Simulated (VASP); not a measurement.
# Ru (P6_3/mmc) in VASP: single point with PBE

Aim: the single point of Ru with PBE.

Program: VASP 6.6.1. These are calculated values, not measurements. Logs are shortened: lines on timing, memory, paths and dates and some standing lists are left out, and cuts for length are marked.

### Step 1. The cell of the first run

The structure is hexagonal, space group P6_3/mmc (No. 194). The conventional cell has a = 2.690 Å, b = 2.690 Å, c = 4.250 Å, α = 90.00°, β = 90.00°, γ = 120.00°. Within 3.5 Å of Ru (site symmetry -6m2) lie 12 Ru at 2.63 to 2.69 Å.

### Step 2. Single point, PBE

Contents of INCAR:

```
PREC     = Accurate       # precision mode
ENCUT    = 500            # plane-wave cutoff, eV
EDIFF    = 1E-6           # SCF threshold, eV
ISMEAR   = 0              # smearing method
SIGMA    = 0.1            # smearing width, eV
LREAL    = F              # projectors in reciprocal space
LASPH    = T              # aspherical terms in the spheres
NELM     = 120            # most SCF steps
ALGO     = Normal         # electronic algorithm
ISIF     = 2              # what is computed and relaxed
LWAVE    = F              # write WAVECAR
LCHARG   = F              # write CHGCAR
GGA      = PE             # functional
NBANDS   = 21             # bands
GGA_COMPAT= F
```

Contents of KPOINTS:

```
Automatic mesh
0
Gamma
  9 9 4
```

Contents of POSCAR:

```
Ru
1.0
    2.6900000000      0.0000000000      0.0000000000
   -1.3450000000      2.3296083000      0.0000000000
    0.0000000000      0.0000000000      4.2500000000
Ru
2
Direct
    0.3333333000      0.6666667000      0.2500000000
    0.6666667000      0.3333333000      0.7500000000
```

Potentials or basis: VASP PAW PBE potentials, release 64 (Ru_pv).

The run is started by

```bash
$ cat potpaw_PBE.64/Ru_pv/POTCAR > POTCAR
$ mpirun -np 1 vasp_std > vasp.out
```

OUTCAR:

```text
PREC = Accurate
   ENCUT = 500
   EDIFF = 1E-6
   ISMEAR = 0
   LREAL = F
   LASPH = T
   NELM = 120
   ISIF = 2
   GGA = PE

 ion  position               nearest neighbor table
   1  0.333  0.667  0.250-   2 2.63   2 2.63   2 2.63   2 2.63   2 2.63   2 2.63
   2  0.667  0.333  0.750-   1 2.63   1 2.63   1 2.63   1 2.63   1 2.63   1 2.63

  LATTYP: Found a hexagonal cell.
 ALAT       =     2.6900000000
 C/A-ratio  =     1.5799256506

  Lattice vectors:

 A1 = (   2.6900000000,   0.0000000000,   0.0000000000)
 A2 = (  -1.3450000000,   2.3296083000,   0.0000000000)
 A3 = (   0.0000000000,   0.0000000000,   4.2500000000)

Analysis of symmetry for initial positions (statically):
=====================================================================
 Subroutine PRICEL returns:
 Original cell was already a primitive cell.

 Routine SETGRP: Setting up the symmetry group for a
 hexagonal supercell.

 Subroutine GETGRP returns: Found 24 space group operations
 (whereof 12 operations were pure point group operations)
 out of a pool of 24 trial point group operations.

The static configuration has the point symmetry D_3d.
 The point group associated with its full space group is D_6h.

Analysis of symmetry for dynamics (positions and initial velocities):
=====================================================================
 Subroutine PRICEL returns:
 Original cell was already a primitive cell.

 Routine SETGRP: Setting up the symmetry group for a
 hexagonal supercell.

 Subroutine GETGRP returns: Found 24 space group operations
 (whereof 12 operations were pure point group operations)
 out of a pool of 24 trial point group operations.

The dynamic configuration has the point symmetry D_3d.
 The point group associated with its full space group is D_6h.

 Subroutine INISYM returns: Found 24 space group operations
 (whereof 12 operations are pure point group operations),
 and found     1 'primitive' translations

----------------------------------------------------------------------------------------

                                     Primitive cell

  volume of cell :      26.6332

  direct lattice vectors                    reciprocal lattice vectors
     2.690000000  0.000000000  0.000000000     0.371747212  0.214628356  0.000000000
    -1.345000000  2.329608300  0.000000000     0.000000000  0.429256712  0.000000000
     0.000000000  0.000000000  4.250000000     0.000000000  0.000000000  0.235294118

  length of vectors
     2.690000000  2.689999969  4.250000000     0.429256707  0.429256712  0.235294118

  position of ions in fractional coordinates (direct lattice)
     0.333333300  0.666666700  0.250000000
     0.666666700  0.333333300  0.750000000

  ion indices of the primitive-cell ions
   primitive index   ion index
                 1           1
                 2           2

----------------------------------------------------------------------------------------

 KPOINTS: Automatic mesh

Automatic generation of k-mesh.
 Grid dimensions read from file:
 generate k-points for:    9    9    4

 Generating k-lattice:

  Cartesian coordinates                     Fractional coordinates (reciprocal lattice)
     0.041305246  0.023847595  0.000000000     0.111111111 -0.000000000  0.000000000
     0.000000000  0.047695190  0.000000000     0.000000000  0.111111111  0.000000000
     0.000000000  0.000000000  0.058823529     0.000000000  0.000000000  0.250000000

  Length of vectors
     0.047695190  0.047695190  0.058823529

  Shift w.r.t. Gamma in fractional coordinates (k-lattice)
     0.000000000  0.000000000  0.000000000

 Subroutine IBZKPT returns following result:
 ===========================================

 Found     36 irreducible k-points:

 Following reciprocal coordinates:
            Coordinates               Weight
  0.000000  0.000000  0.000000      1.000000
  0.111111 -0.000000  0.000000      6.000000
  0.222222 -0.000000  0.000000      6.000000
  0.333333 -0.000000  0.000000      6.000000
  0.444444 -0.000000  0.000000      6.000000
  0.111111  0.111111  0.000000      6.000000
[... 16 lines left out ...]
  0.333333  0.222222  0.250000     24.000000
  0.333333  0.333333  0.250000      4.000000
 [... further k-points ...]
   k-points           NKPTS =     36   k-points in BZ     NKDIM =     36   number of bands    NBANDS=     21
   number of dos      NEDOS =    301   number of ions     NIONS =      2
   total plane-waves  NPLWV =  12800
   dimension x,y,z NGX =    20 NGY =   20 NGZ =   32
   dimension x,y,z NGXF=    40 NGYF=   40 NGZF=   64
   ions per type =               2
   NGX,Y,Z   is equivalent  to a cutoff of  12.36, 12.36, 12.52 a.u.
   NGXF,Y,Z  is equivalent  to a cutoff of  24.72, 24.72, 25.03 a.u.
 SYSTEM =  unknown system
   PREC   = accura    normal or accurate (medium, high low for compatibility)
   ISTART =      0    job   : 0-new  1-cont  2-samecut
   ICHARG =      2    charge: 1-file 2-atom 10-const
   ISPIN  =      1    spin polarized calculation?
   LNONCOLLINEAR =      F non collinear calculations
   LSORBIT =      F    spin-orbit coupling
   LASPH  =      T    aspherical Exc in radial PAW
   ENCUT  =  500.0 eV  36.75 Ry    6.06 a.u.   4.90  4.90  7.75*2*pi/ulx,y,z
   NELM   =    120;   NELMIN=  2; NELMDL= -5     # of ELM steps
   EDIFF  = 0.1E-05   stopping-criterion for ELM
   LREAL  =      F    real-space projection
   EDIFFG = 0.1E-04   stopping-criterion for IOM
   NSW    =      0    number of steps for IOM
   IBRION =     -1    ionic relax: 0-MD 1-quasi-New 2-CG
   NFREE  =      0    steps in history (QN), initial steepest desc. (CG)
   ISIF   =      2    stress and relaxation
   ISYM   =      2    0-nonsym 1-usesym 2-fastsym
   POTIM  = 0.5000    time-step for ionic-motion
   TEBEG  =    0.0;   TEEND  =   0.0 temperature during run
   PSTRESS=    0.0 pullay stress
   NELECT =      28.0000    total number of electrons
   NUPDOWN=      -1.0000    fix difference up-down
   EMIN   =  10.00;   EMAX   =-10.00  energy-range for DOS
   EFERMI =   0.00;   METHOD = LEGACY
   ISMEAR =     0;   SIGMA  =   0.10  broadening in eV -4-tet -1-fermi 0-gaus
   EFERMI_NEDOS =   21; number of points for ismear=-14 and -15
   IALGO  =     38    algorithm
   IMIX   =      4    mixing-type and parameters
     AMIX     =   0.40;   BMIX     =  1.00
     AMIX_MAG =   1.60;   BMIX_MAG =  1.00
  volume/ion in A,a.u.               =      13.32        89.87
  Fermi-wavevector in a.u.,A,eV,Ry     =   1.664637  3.145707 37.701953  2.771015
  Thomas-Fermi vector in A             =   2.751146
   LORBIT       =      0    0 simple, 1 ext, 2 COOP (PROOUT), +10 PAW based schemes
   GGA     = PE    functional components
   LHFCALC =     F    Hartree Fock is set to
   AEXX    =    0.0000 exact exchange contribution
   IVDW    =     0    specifies the selected vdW correction
   LEPSILON=     F    determine dielectric tensor
   LRPA    =     F    only Hartree local field effects (RPA)
 non-spin polarized calculation
 Gauss-broadening in eV      SIGMA  =   0.10
  energy-cutoff  :      500.00
  volume of cell :       26.63
 maximum number of plane-waves:       699
 NGX is ok and might be reduce to    20

 number of electron      27.9999997 magnetization

 Free energy of the ion-electron system (eV)
  ---------------------------------------------------
  ext. energy  EPLUGINS =         0.00000000
  ---------------------------------------------------
  free energy    TOTEN  =       -18.43108372 eV

  energy without entropy =      -18.42026244  energy(sigma->0) =      -18.42567308

 E-fermi :  13.3765     XC(G=0): -14.2409

 val. band max:       13.3762447158   @ k =   0.3333   0.3333   0.2500
 cond. band min:      13.3866080005   @ k =   0.3333  -0.0000   0.0000
 fundamental gap:      0.0103632847
 Fermi energy:        13.3764527781

 k-point     1 :       0.0000    0.0000    0.0000
  band No.  band energies     occupation
      1     -30.5422      2.00000
      2     -29.5337      2.00000
      3     -29.5337      2.00000
      4     -29.3515      2.00000
      5     -29.3515      2.00000
      6     -29.3203      2.00000
[... 13 lines left out ...]
     20      23.5866      0.00000
     21      23.7979      0.00000

 k-point     2 :       0.1111   -0.0000    0.0000
  band No.  band energies     occupation
      1     -30.4979      2.00000
      2     -29.6267      2.00000
      3     -29.5649      2.00000
      4     -29.4481      2.00000
      5     -29.3643      2.00000
      6     -29.3413      2.00000
[... 13 lines left out ...]
     20      23.5866      0.00000
     21      23.7326      0.00000

 k-point     3 :       0.2222   -0.0000    0.0000
  band No.  band energies     occupation
      1     -30.3755      2.00000
      2     -29.8622      2.00000
      3     -29.6843      2.00000
      4     -29.6402      2.00000
      5     -29.4043      2.00000
      6     -29.3997      2.00000
[... 13 lines left out ...]
     20      23.5865      0.00000
     21      23.6147      0.00000

 k-point     4 :       0.3333   -0.0000    0.0000
  band No.  band energies     occupation
      1     -30.2069      2.00000
      2     -30.1297      2.00000
      3     -29.9398      2.00000
      4     -29.7214      2.00000
      5     -29.5050      2.00000
      6     -29.4432      2.00000
[... 13 lines left out ...]
     20      23.5862      0.00000
     21      23.5899      0.00000

 k-point     5 :       0.4444   -0.0000    0.0000
  band No.  band energies     occupation
      1     -30.3032      2.00000
      2     -30.1000      2.00000
      3     -30.0558      2.00000
      4     -29.7726      2.00000
      5     -29.6115      2.00000
      6     -29.4727      2.00000
[... 13 lines left out ...]
     20      23.5860      0.00000
     21      24.2890      0.00000
[... 382 lines left out ...]
     20      23.5844      0.00000
     21      24.3348      0.00000

 k-point    22 :       0.2222    0.2222    0.2500
  band No.  band energies     occupation
      1     -30.2664      2.00000
      2     -30.1532      2.00000
      3     -29.8324      2.00000
      4     -29.8236      2.00000
      5     -29.6236      2.00000
      6     -29.5025      2.00000
[... 13 lines left out ...]
     20      23.5861      0.00000
     21      25.3812      0.00000

 k-point    23 :       0.3333    0.2222    0.2500
  band No.  band energies     occupation
      1     -30.2880      2.00000
      2     -30.1931      2.00000
      3     -29.9805      2.00000
      4     -29.7791      2.00000
      5     -29.6886      2.00000
      6     -29.5577      2.00000
[... 13 lines left out ...]
     20      23.5850      0.00000
     21      24.0151      0.00000

 k-point    24 :       0.3333    0.3333    0.2500
  band No.  band energies     occupation
      1     -30.1767      2.00000
      2     -30.1767      2.00000
      3     -30.1264      2.00000
      4     -29.8498      2.00000
      5     -29.6301      2.00000
      6     -29.6301      2.00000
[... 13 lines left out ...]
     20      23.5862      0.00000
     21      23.5862      0.00000

 [... further k-points ...]
[... 5 lines left out ...]
  --------------------------------------------------------------------------------------
  -------------------------------------------------------------------------------------
  Total        1.9650303      1.9650302      1.7324974      0.0000000      0.0000000     -0.0000000
  in kB      118.2104081    118.2104045    104.2219190      0.0000000      0.0000000     -0.0000000
  external PRESSURE =     113.5475772 kB  Pullay stress =       0.0000000 kB

 VOLUME and BASIS-vectors are now :
 -----------------------------------------------------------------------------
  energy-cutoff  :      500.00
  volume of cell :       26.63
      direct lattice vectors                 reciprocal lattice vectors
     2.690000000  0.000000000  0.000000000     0.371747212  0.214628356  0.000000000
    -1.345000000  2.329608300  0.000000000     0.000000000  0.429256712  0.000000000
     0.000000000  0.000000000  4.250000000     0.000000000  0.000000000  0.235294118

 POSITION                                       TOTAL-FORCE (eV/Angst)
 -----------------------------------------------------------------------------------
     -0.00000      1.55307      1.06250        -0.000000      0.000000      0.000000
      1.34500      0.77654      3.18750         0.000000      0.000000      0.000000
 -----------------------------------------------------------------------------------
    total drift:                               -0.000043      0.000025     -0.000004

  FREE ENERGIE OF THE ION-ELECTRON SYSTEM (eV)
  ---------------------------------------------------
  free  energy   TOTEN  =       -18.4310837222 eV

  energy  without entropy=      -18.4202624438  energy(sigma->0) =      -18.42567308
```

It took 23 s on 1 thread of Intel Xeon (Emerald Rapids), shared host; peak memory 0.14 GiB.

What came out:

```
Free energy            : -18.4311 eV
Pressure               : 11.4 GPa
Band gap on the k mesh : zero (bands 14 and 15 overlap by 3.13 eV)
```

Caveat: the k points lie up to 0.37 Å⁻¹ apart, too coarse for converged energies and pressures of a metal.
